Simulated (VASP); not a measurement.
The system is As.

```
CELL_PARAMETERS angstrom
2.95798 0.00000 0.00000
-1.47899 2.56169 0.00000
0.00000 0.00000 9.66077
ATOMIC_POSITIONS crystal
As 0.00000 0.00000 0.00000
As 0.00000 0.00000 0.50000
As 0.33333 0.66667 0.25000
As 0.66667 0.33333 0.75000
```

This isn't the form of As at room conditions, which is rhombohedral.

| Property | Result |
| --- | --- |
| Program | VASP 6.6.1 |
| Task | relaxation of cell and atoms |
| Functional | PBEsol |
| Potentials or basis | VASP PAW PBE potentials, release 64 (As) |
| Cutoff | 500 eV |
| k mesh | 12 × 12 × 4 |
| Occupations | fermi-dirac, width 0.1 eV |
| Spin | no spin polarisation |

At the start: pressure 0.8 GPa; volume 18.30 Å³/atom.

**Question.** How do energy, volume and symmetry change on relaxing?

**Answer.** Over 7 steps the energy falls by 2.9 meV/atom and the volume is 18.46 Å³/atom (+0.9 %); space group P6_3/mmc (No. 194, to 0.1 Å) before and after.

The path:
| step | energy change (eV) | largest force (eV/Å) | pressure (GPa) | volume (Å³) |
| --- | --- | --- | --- | --- |
| 1 | 0.0000 | 0.0000 | 0.76 | 73.20 |
| 2 | -0.0067 | 0.0000 | -0.40 | 74.12 |
| 3 | -0.0070 | 0.0000 | -0.75 | 74.40 |
| 4 | -0.0115 | 0.0000 | -0.29 | 74.07 |
| 5 | -0.0117 | 0.0000 | -0.16 | 73.99 |
| 6 | -0.0117 | 0.0000 | 0.06 | 73.81 |
| 7 | -0.0117 | 0.0000 | 0.00 | 73.86 |

Final structure:
```cif
data_structure
_symmetry_space_group_name_H-M 'P 1'
_symmetry_Int_Tables_number 1
_cell_length_a 2.9364
_cell_length_b 2.9364
_cell_length_c 9.8913
_cell_angle_alpha 90.000
_cell_angle_beta 90.000
_cell_angle_gamma 120.000
_cell_volume 73.86
loop_
_atom_site_label
_atom_site_type_symbol
_atom_site_fract_x
_atom_site_fract_y
_atom_site_fract_z
_atom_site_occupancy
As1 As 0.00000 0.00000 0.00000 1
As2 As 0.00000 0.00000 0.50000 1
As3 As 0.33333 0.66667 0.25000 1
As4 As 0.66667 0.33333 0.75000 1
```

Caveat: the highest band is partly filled, so the run has too few bands; the PAW data sets were made with another functional, which shifts forces and pressure a little.

The PBEsol cell relaxation behind this (4 atoms in its input) took 3 min of wall time on one MPI rank of Intel Xeon (Emerald Rapids). Command: `mpirun -np 1 vasp_std > vasp.out`. The host was shared with other jobs, which can slow a run.
